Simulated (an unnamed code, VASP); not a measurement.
**Two plane-wave programs on KNbO2**

```
K Nb O
1.0
     3.02669    0.00000    0.00000
    -1.51334    2.62119    0.00000
     0.00000    0.00000    6.63213
K Nb O
1 1 2
Direct
  0.66667 0.33333 0.78442
  0.66667 0.33333 0.28441
  0.33333 0.66667 0.08554
  0.00000 0.00000 0.48327
```

Alike in both runs: functional PBE; k mesh 6 × 6 × 4; occupations gaussian, width 0.1 eV; collinear spin.

The unnamed code relaxed the structure, and its values are those at the end. VASP's run is a single point on that final structure, the one shown.

|  | VASP | unnamed code |
| --- | --- | --- |
| version | VASP 6.6.1 | unnamed code |
| potentials or method | VASP PAW PBE potentials, release 64 (K_sv, Nb_sv, O), cutoff 520 eV | scalar-relativistic, plane waves, PAW |
| valence electrons in the cell | 34 | 34 |

The unnamed code gave:

```
gap on the k mesh at the Fermi level (eV) : none
pressure (GPa)                            : 0.2
rms of the force components (eV/Å)        : 0.010
net moment per atom (μB)                  : 0.00
```

**Question.** Estimate VASP's values.

**Answer.** gap on the k mesh at the Fermi level (eV): none; pressure (GPa): 0.4; rms of the force components (eV/Å): 0.003; net moment per atom (μB): 0.00.

A gap of «none» marks a metal or a gap that the smearing closes. The functional is the same, so the differences come from potentials, cutoffs and numerics. The unnamed code's warnings: no starting moments.

The k mesh is coarse, so the values compare programs but aren't converged.

Run times:

- unnamed code: 75 s of wall time on 1 thread of an Intel Xeon 6975P-C (Granite Rapids), started by `dft run input.yaml --threads 1 --pin off --max-ram 2560MiB --backend cpu --events-out ev --progress --plain --runs-dir out`.

Each run was timed once on a host shared with other jobs, which can slow it. The unnamed code's time covers its whole relaxation, of 13 steps. The unnamed code was a development build.
